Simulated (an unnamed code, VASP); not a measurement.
Two plane-wave programs on Re

POSCAR

```
Re
1.0
    2.7598270443      0.0000000000      0.0000000000
   -1.3799135221      2.3900803304      0.0000000000
    0.0000000000      0.0000000000      4.4572270891
Re
2
Direct
    0.3333333333      0.6666666667      0.2500000000
    0.6666666667      0.3333333333      0.7500000000
```

The input INCAR.step1:

```
SYSTEM = Re
PREC = Accurate ; ENCUT = 520
ISMEAR = -1 ; SIGMA = 0.1
LREAL = .FALSE. ; LASPH = .TRUE.
NELM = 80 ; NBANDS = 14
GGA = PE ; ALGO = Normal
EDIFF = 1E-4 ; LWAVE = .TRUE.
LCHARG = .FALSE.
```

The input INCAR.step2:

```
SYSTEM = Re
PREC = Accurate ; ENCUT = 520
EDIFF = 1E-7 ; ISMEAR = -1
SIGMA = 0.1 ; LREAL = .FALSE.
LASPH = .TRUE. ; NELM = 80
ALGO = Normal ; ISIF = 2
LWAVE = .FALSE. ; LCHARG = .FALSE.
METAGGA = R2SCAN ; LMIXTAU = .TRUE.
NBANDS = 14 ; ISTART = 1
```

Contents of KPOINTS:

```
Automatic mesh
0
G
  14 14 8
  0 0 0
```

Input for the unnamed code:

```yaml
crystal:
  lattice:
    - [2.7598270443, 0.0, 0.0]
    - [-1.3799135221, 2.3900803304, 0.0]
    - [0.0, 0.0, 4.4572270891]
  atoms:
    - { symbol: Re, position: [0.3333333333, 0.6666666667, 0.25] }
    - { symbol: Re, position: [0.6666666667, 0.3333333333, 0.75] }
hamiltonian:
  xc: r2scan
  pseudopotentials:
    kind: paw
    paw:
      Re: "pseudopotentials/Re.paw"
basis:
  ecutwfc: 500
  fft_grid_basis: typed
kpoints:
  mp_grid: { grid: [14, 14, 8], shift: [0, 0, 0] }
magnetization:
  spin_polarized: false
scf:
  occupations: { method: fermi_dirac, width: 0.1 }
  lower_state_search: "off"
output:
  stress: true
```

Alike in both runs: task single point; functional r2SCAN; k mesh 14 × 14 × 8; occupations fermi-dirac, width 0.1 eV; no spin polarisation.

```csv
,VASP,unnamed code
version,VASP 6.6.1,unnamed code
potentials or method,"VASP PAW PBE potentials, release 64 (Re)","plane waves (500 eV) with PAW, scalar-relativistic"
plane-wave cutoff (eV),520,500
valence electrons in the cell,14,30
```

```csv
,VASP,unnamed code,unnamed code less VASP
pressure (GPa),0.2,0.1,-0.06
"traceless stress, the component that is largest in VASP (GPa)",0.53,0.60,+0.078
```

VASP's potentials were made for PBE, not for r2SCAN. VASP's potentials hold 14 valence electrons a cell and the unnamed code's 30, so a difference there can come from the potentials and not from the codes.

Spin-orbit coupling is off throughout.

How long it took:

- unnamed code: 4.5 s of wall time on 2 threads of an Arm Neoverse V1, started by `dft run input.yaml --threads 2 --pin off --max-ram 5120MiB --backend cpu --events-out ev --progress --plain --runs-dir out`.

Each run was timed once on a host shared with other jobs, which can slow it. A time includes anything else that the run computed. The unnamed code was a development build.
